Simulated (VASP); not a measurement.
Crystal: MgO (rocksalt type).

```
Mg O
1.0
     0.00000    2.15443    2.15443
     2.15443    0.00000    2.15443
     2.15443    2.15443    0.00000
Mg O
1 1
Cartesian
  0.0000 0.0000 0.0000
  2.1544 2.1544 2.1544
```

* Program: VASP 6.6.1
* Task: relaxation of cell and atoms
* Functional: PBEsol
* Potentials or basis: VASP PAW PBE potentials, release 64 (Mg_sv, O)
* Cutoff: 840 eV
* k mesh: 15 × 15 × 15
* Occupations: fermi-dirac, width 0.05 eV
* Spin: no spin polarisation

At the start: pressure -9.0 GPa; volume 10.00 Å³/atom.

Question: How do energy, volume and symmetry change on relaxing?

Answer: Over 3 steps the energy falls by 18.5 meV/atom and the volume is 9.38 Å³/atom (-6.2 %); space group Fm-3m (No. 225, to 0.1 Å) before and after.

Step by step:
| step | energy change (eV) | largest force (eV/Å) | pressure (GPa) | volume (Å³) |
| --- | --- | --- | --- | --- |
| 1 | 0.0000 | 0.0000 | -9.03 | 20.00 |
| 2 | -0.0338 | 0.0000 | 3.08 | 18.41 |
| 3 | -0.0370 | 0.0000 | 0.01 | 18.75 |

Final structure:
```
CELL_PARAMETERS angstrom
0.00000 2.10873 2.10873
2.10873 0.00000 2.10873
2.10873 2.10873 0.00000
ATOMIC_POSITIONS crystal
Mg 0.00000 0.00000 0.00000
O 0.50000 0.50000 0.50000
```

Caveat: the PAW data sets were made with another functional, which shifts forces and pressure a little.

Run time: the PBEsol cell relaxation behind this (2 atoms in its input) took 74 s on one MPI rank of Intel Xeon 6975P-C (Granite Rapids). Launch command: `mpirun -np 1 vasp_std > vasp.out`. The host was shared with other jobs.
